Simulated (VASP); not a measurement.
# Te2W in VASP: single point with PBEsol+D3(BJ)

Aim: the single point of Te2W with PBEsol+D3(BJ).

Program: VASP 6.6.1. These are calculated values, not measurements. Logs are shortened: lines on timing, memory, paths and dates and some standing lists are left out, and cuts for length are marked.

## Step 1: The cell of the first run

The cell holds a slab with vacuum, 3 atoms: a = 3.510 Å, b = 3.510 Å, c = 24.720 Å, α = 90.00°, β = 90.00°, γ = 120.00°.

## Step 2: Single point, PBEsol+D3(BJ)

Input file INCAR:

```
PREC = Accurate
ENCUT = 400
EDIFF = 1E-6
ISMEAR = 0
SIGMA = 0.04
LREAL = False
LASPH = True
NELM = 120
ALGO = Normal
ISIF = 2
LWAVE = False
LCHARG = False
LDIPOL = True
IDIPOL = 3
DIPOL = 0.5 0.5 0.384
GGA = PS
IVDW = 12
NBANDS = 20
GGA_COMPAT = False
NELMDL = -8
```

Input file KPOINTS:

```
Automatic mesh
0
Gamma
  12 12 1
```

Input file POSCAR:

```
Te2W
1.0
    3.5098663133      0.0000000000      0.0000000000
   -1.7549331567      3.0396333912      0.0000000000
    0.0000000000      0.0000000000     24.7200000000
Te W
2 1
Direct
    0.6666666667      0.3333333333      0.3110270731
    0.6666666667      0.3333333333      0.4565214976
    0.3333333333      0.6666666667      0.3837599530
```

Potentials or basis: VASP PAW PBE potentials, release 64 (Te, W_sv).

On the command line:

```bash
$ cat potpaw_PBE.64/Te/POTCAR potpaw_PBE.64/W_sv/POTCAR > POTCAR
$ mpirun -np 1 vasp_std > vasp.out
```

OUTCAR:

```text
PREC = Accurate
   ENCUT = 400
   EDIFF = 1E-6
   ISMEAR = 0
   LREAL = False
   LASPH = True
   NELM = 120
   ISIF = 2
   GGA = PS
   IVDW = 12
   NELMDL = -8
 IVDW          = 12

 ion  position               nearest neighbor table
   1  0.667  0.333  0.311-   3 2.71   3 2.71   3 2.71   2 3.60
   2  0.667  0.333  0.457-   3 2.71   3 2.71   3 2.71   1 3.60
   3  0.333  0.667  0.384-   1 2.71   1 2.71   1 2.71   2 2.71   2 2.71   2 2.71

  LATTYP: Found a hexagonal cell.
 ALAT       =     3.5098663133
 C/A-ratio  =     7.0430032923

  Lattice vectors:

 A1 = (   3.5098663133,   0.0000000000,   0.0000000000)
 A2 = (  -1.7549331567,   3.0396333912,   0.0000000000)
 A3 = (   0.0000000000,   0.0000000000,  24.7200000000)

Analysis of symmetry for initial positions (statically):
=====================================================================
 Subroutine PRICEL returns:
 Original cell was already a primitive cell.

 Routine SETGRP: Setting up the symmetry group for a
 hexagonal supercell.

 Subroutine GETGRP returns: Found  6 space group operations
 (whereof  6 operations were pure point group operations)
 out of a pool of 24 trial point group operations.

The static configuration has the point symmetry C_3v.

Analysis of symmetry for dynamics (positions and initial velocities):
=====================================================================
 Subroutine PRICEL returns:
 Original cell was already a primitive cell.

 Routine SETGRP: Setting up the symmetry group for a
 hexagonal supercell.

 Subroutine GETGRP returns: Found  6 space group operations
 (whereof  6 operations were pure point group operations)
 out of a pool of 24 trial point group operations.

The dynamic configuration has the point symmetry C_3v.

 Subroutine INISYM returns: Found  6 space group operations
 (whereof  6 operations are pure point group operations),
 and found     1 'primitive' translations

----------------------------------------------------------------------------------------

                                     Primitive cell

  volume of cell :     263.7304

  direct lattice vectors                    reciprocal lattice vectors
     3.509866313  0.000000000  0.000000000     0.284911136  0.164493521  0.000000000
    -1.754933157  3.039633391  0.000000000     0.000000000  0.328987043  0.000000000
[... 79 lines left out ...]
   ENCUT  =  400.0 eV  29.40 Ry    5.42 a.u.   5.72  5.72 40.31*2*pi/ulx,y,z
   NELM   =    120;   NELMIN=  2; NELMDL= -8     # of ELM steps
   EDIFF  = 0.1E-05   stopping-criterion for ELM
   LREAL  =      F    real-space projection
[... 7 lines left out ...]
   TEBEG  =    0.0;   TEEND  =   0.0 temperature during run
   PSTRESS=    0.0 pullay stress
   NELECT =      26.0000    total number of electrons
   NUPDOWN=      -1.0000    fix difference up-down
   EMIN   =  10.00;   EMAX   =-10.00  energy-range for DOS
   EFERMI =   0.00;   METHOD = LEGACY
   ISMEAR =     0;   SIGMA  =   0.04  broadening in eV -4-tet -1-fermi 0-gaus
   EFERMI_NEDOS =   21; number of points for ismear=-14 and -15
   IALGO  =     38    algorithm
   IMIX   =      4    mixing-type and parameters
     AMIX     =   0.40;   BMIX     =  1.00
     AMIX_MAG =   1.60;   BMIX_MAG =  1.00
  volume/ion in A,a.u.               =      87.91       593.25
  Fermi-wavevector in a.u.,A,eV,Ry     =   0.756274  1.429151  7.781858  0.571950
  Thomas-Fermi vector in A             =   1.854358
   LORBIT       =      0    0 simple, 1 ext, 2 COOP (PROOUT), +10 PAW based schemes
   GGA     = PS    functional components
   LHFCALC =     F    Hartree Fock is set to
   AEXX    =    0.0000 exact exchange contribution
   IVDW    =    12    specifies the selected vdW correction
   LEPSILON=     F    determine dielectric tensor
   LRPA    =     F    only Hartree local field effects (RPA)
 non-spin polarized calculation
 Gauss-broadening in eV      SIGMA  =   0.04
  energy-cutoff  :      400.00
  volume of cell :      263.73
 maximum number of plane-waves:      4814
 NGX is ok and might be reduce to    24
   NGX = 11   NGY = 11   NGZ = 81

 dipolmoment           0.000000      0.000000      0.000021 electrons x Angstroem

 number of electron      25.9999998 magnetization

 dipolmoment           0.000000      0.000000     -0.000054 electrons x Angstroem

 Free energy of the ion-electron system (eV)
  ---------------------------------------------------
  ext. energy  EPLUGINS =         0.00000000
  ---------------------------------------------------
  free energy    TOTEN  =       -21.03380315 eV

  energy without entropy =      -21.03380315  energy(sigma->0) =      -21.03380315

 E-fermi :  -0.9332     XC(G=0):  -3.4480

 val. band max:       -1.2160557714   @ k =   0.3333   0.3333   0.0000
 cond. band min:      -0.0775254556   @ k =   0.3333   0.3333   0.0000
 fundamental gap:      1.1385303157
 Fermi energy:        -0.9331629878

 k-point     1 :       0.0000    0.0000    0.0000
  band No.  band energies     occupation
      1     -75.0448      2.00000
      2     -39.2826      2.00000
      3     -39.2187      2.00000
      4     -39.2187      2.00000
      5     -14.4157      2.00000
      6     -13.1748      2.00000
[... 426 lines left out ...]
     19       3.8076      0.00000
     20       5.9294      0.00000

------------------------ aborting loop because EDIFF is reached ----------------------------------------

 vacuum level on the upper side and lower side of the slab       (xc-potential included)        -0.007        -0.006

 Edisp (eV)   -1.04841

 E8    (eV) :    -0.7549

  FORCE on cell =-STRESS in cart. coord.  units (eV):
  Direction    XX          YY          ZZ          XY          YZ          ZX
  --------------------------------------------------------------------------------------
  -------------------------------------------------------------------------------------
  Total      -1.19019    -1.19019     0.17858     0.00000     0.00000     0.00000
  in kB      -7.23049    -7.23049     1.08487     0.00000     0.00000     0.00000
  external pressure =       -4.46 kB  Pullay stress =        0.00 kB

 VOLUME and BASIS-vectors are now :
 -----------------------------------------------------------------------------
  energy-cutoff  :      400.00
  volume of cell :      263.73
      direct lattice vectors                 reciprocal lattice vectors
     3.509866313  0.000000000  0.000000000     0.284911136  0.164493521  0.000000000
    -1.754933157  3.039633391  0.000000000     0.000000000  0.328987043  0.000000000
     0.000000000  0.000000000 24.720000000     0.000000000  0.000000000  0.040453074

 POSITION                                       TOTAL-FORCE (eV/Angst)
 -----------------------------------------------------------------------------------
      1.75493      1.01321      7.68859         0.000000     -0.000000     -0.060288
      1.75493      1.01321     11.28521        -0.000000     -0.000000      0.051803
     -0.00000      2.02642      9.48655         0.000000      0.000000      0.008485
 -----------------------------------------------------------------------------------
    total drift:                                0.000000     -0.000000     -0.000267

  FREE ENERGIE OF THE ION-ELECTRON SYSTEM (eV)
  ---------------------------------------------------
  free  energy   TOTEN  =       -22.0822123408 eV

  energy  without entropy=      -22.0822123408  energy(sigma->0) =      -22.08221234

 vacuum level on the upper side and lower side of the slab         3.564         3.565
```

Run time: 88 s. Hardware: 1 thread of Intel Xeon 8481C, shared host; peak memory 0.31 GiB.

What came out:

```
Free energy                : -22.0822 eV
Largest force              : 0.060 eV/Å
Band gap on the k mesh     : 1.14 eV
Dispersion energy per atom : -0.349 eV
```

Forces on the atoms (eV/Å):
```
Te   0.000  0.000 -0.060
Te   0.000  0.000  0.052
W    0.000  0.000  0.008
```

Caveat: the PAW data sets were made with another functional, which shifts forces and pressure a little; spin-orbit coupling is left out, which moves the levels of the heavy elements.
